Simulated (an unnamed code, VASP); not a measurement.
## Two plane-wave programs on Zn36H2SO36

```
Zn O S H
1.0
     9.75000    0.00000    0.00000
     0.00000   10.41400    0.00000
     0.00000    0.00000   22.06736
Zn O S H
36 36 1 2
Cartesian
  1.6250 0.0000 2.5000
  0.0000 2.6035 3.4382
  -0.0166 0.0023 5.3616
  1.6091 2.6685 6.2299
  1.5382 0.0276 8.1727
  -0.0084 2.8376 8.7790
  1.6250 5.2070 2.5000
  0.0000 7.8105 3.4382
  -0.0150 5.2714 5.3599
  1.6504 7.8237 6.3172
  1.6178 5.2815 8.2602
  -0.0207 7.9877 8.8615
  4.8750 0.0000 2.5000
  3.2500 2.6035 3.4382
  3.2265 0.0433 5.3239
  4.8785 2.6242 6.2072
  4.9822 -0.0280 8.1139
  3.2691 2.8905 8.7293
  4.8750 5.2070 2.5000
  3.2500 7.8105 3.4382
  3.2438 5.2434 5.3484
  4.8765 7.8565 6.1839
  4.9105 5.2974 8.1494
  3.3718 7.6937 9.2192
  8.1250 0.0000 2.5000
  6.5000 2.6035 3.4382
  6.5379 0.0208 5.3455
  8.1330 2.6476 6.2480
  8.1073 -0.0306 8.3210
  6.4872 2.7927 8.7679
  8.1250 5.2070 2.5000
  6.5000 7.8105 3.4382
  6.5155 5.2435 5.3502
  8.0841 7.8346 6.3543
  8.0944 5.2722 8.2995
  6.3537 7.9040 9.2368
  1.6250 1.9630 2.5000
  0.0000 4.5665 3.4382
  -0.0001 1.9854 5.3652
  1.6155 4.6427 6.2934
  1.6404 2.0026 8.1885
  -0.0013 4.6690 9.1088
  1.6250 7.1700 2.5000
  0.0000 9.7735 3.4382
  -0.0107 7.2451 5.4224
  1.6342 9.8181 6.2889
  1.6896 7.2817 8.2908
  0.0208 9.8445 9.1647
  4.8750 1.9630 2.5000
  3.2500 4.5665 3.4382
  3.2296 2.0110 5.3617
  4.8774 4.5930 6.2326
  4.8505 1.9577 8.1559
  3.2824 4.7098 9.0751
  4.8750 7.1700 2.5000
  3.2500 9.7735 3.4382
  3.2224 7.2096 5.3408
  4.8632 9.8474 6.2151
  4.8785 7.2515 8.0117
  3.2529 9.7930 9.0830
  8.1250 1.9630 2.5000
  6.5000 4.5665 3.4382
  6.5162 1.9952 5.3605
  8.1267 4.6280 6.3103
  8.1303 1.9742 8.1829
  6.4611 4.6200 9.1033
  8.1250 7.1700 2.5000
  6.5000 9.7735 3.4382
  6.5288 7.2103 5.3424
  8.1276 9.8202 6.3205
  8.0407 7.2575 8.3141
  6.4731 9.8258 9.1310
  4.8251 7.4337 11.0611
  4.8315 6.0849 10.9153
  3.2960 10.1307 9.9926
```

Alike in both runs: task single point; functional PBE; dispersion D4; k mesh 1 × 1 × 1; occupations gaussian, width 0.03 eV; no spin polarisation.

|  | VASP | unnamed code |
| --- | --- | --- |
| version | VASP 6.6.1 | unnamed code |
| potentials or method | VASP PAW PBE potentials, release 64 (Zn, O, S, H) | scalar-relativistic, plane waves, PAW |
| plane-wave cutoff (eV) | 520 | 420 |
| valence electrons in the cell | 656 | 656 |

|  | VASP | unnamed code | unnamed code less VASP |
| --- | --- | --- | --- |
| rms of the force components (eV/Å) | 0.336 | 0.345 | +0.0088 |

How long it took:

|  | VASP | unnamed code |
| --- | --- | --- |
| wall time | not given | 12 s |
| run on | 1 core | 8 threads |
| processor | AMD EPYC 7R13 | AMD EPYC 7R43 (Zen 3) |
| launch command | `mpirun -np 1 vasp_gam > vasp.out` | `dft run input.yaml --threads 8 --pin off --max-ram 15360MiB --backend cpu --events-out ev --progress --plain --runs-dir out` |

Each time is that of a single run on a host shared with other jobs, which can slow it. A run may also have computed things that aren't shown. The unnamed code was a development build.
